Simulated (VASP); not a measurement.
Write the native input for VASP 6.6.1 that does the following.

| Quantity | Value |
| --- | --- |
| Task | single point |
| Functional | LDA |
| Potentials or basis | VASP PAW LDA potentials, release 64 (Fe_sv, Ru_sv) |
| Cutoff | 690 eV |
| k mesh | 12 × 12 × 7 |
| Occupations | fermi-dirac, width 0.05 eV |
| Spin | no spin polarisation |
| Dipole correction | no |
| Further INCAR settings | ALGO = Normal; EDIFF = 1e-06; NBANDS = 23 |

The structure of FeRu lies in POSCAR:

```
FeRu
1.0
    2.6428014205      0.0000000000      0.0000000000
   -1.3214007102      2.2887331673      0.0000000000
    0.0000000000      0.0000000000      4.0702270000
Fe Ru
1 1
Direct
    0.0000000000      0.0000000000      0.5000000000
    0.6666666667      0.3333333333      0.0000000000
```

The input as run:

INCAR

```
  ALGO = Normal
  EDIFF = 1E-6
  ENCUT = 690
  GGA_COMPAT = False
  ISIF = 2
  ISMEAR = -1
  LASPH = True
  LCHARG = False
  LREAL = False
  LWAVE = False
  NBANDS = 23
  NELM = 120
  PREC = Accurate
  SIGMA = 0.05
```

KPOINTS

```
k-points
0
Gamma
  12 12 7
```

Potentials or basis: VASP PAW LDA potentials, release 64 (Fe_sv, Ru_sv).

Command:

```console
$ cat potpaw_LDA.64/Fe_sv/POTCAR potpaw_LDA.64/Ru_sv/POTCAR > POTCAR
$ mpirun -np 1 vasp_std > vasp.out
```

It gave:

* Pressure: -20.3 GPa
* Band gap on the k mesh: zero (bands 16 and 17 overlap by 1.89 eV)

Caveat: the cell stands under tension; the run has no spin polarisation.

Wall time 41 s on 1 thread of Intel(R) Xeon(R) Platinum 8259CL CPU @ 2.50GHz (Skylake/Cascade Lake), on a shared host, peak memory 0.18 GiB.
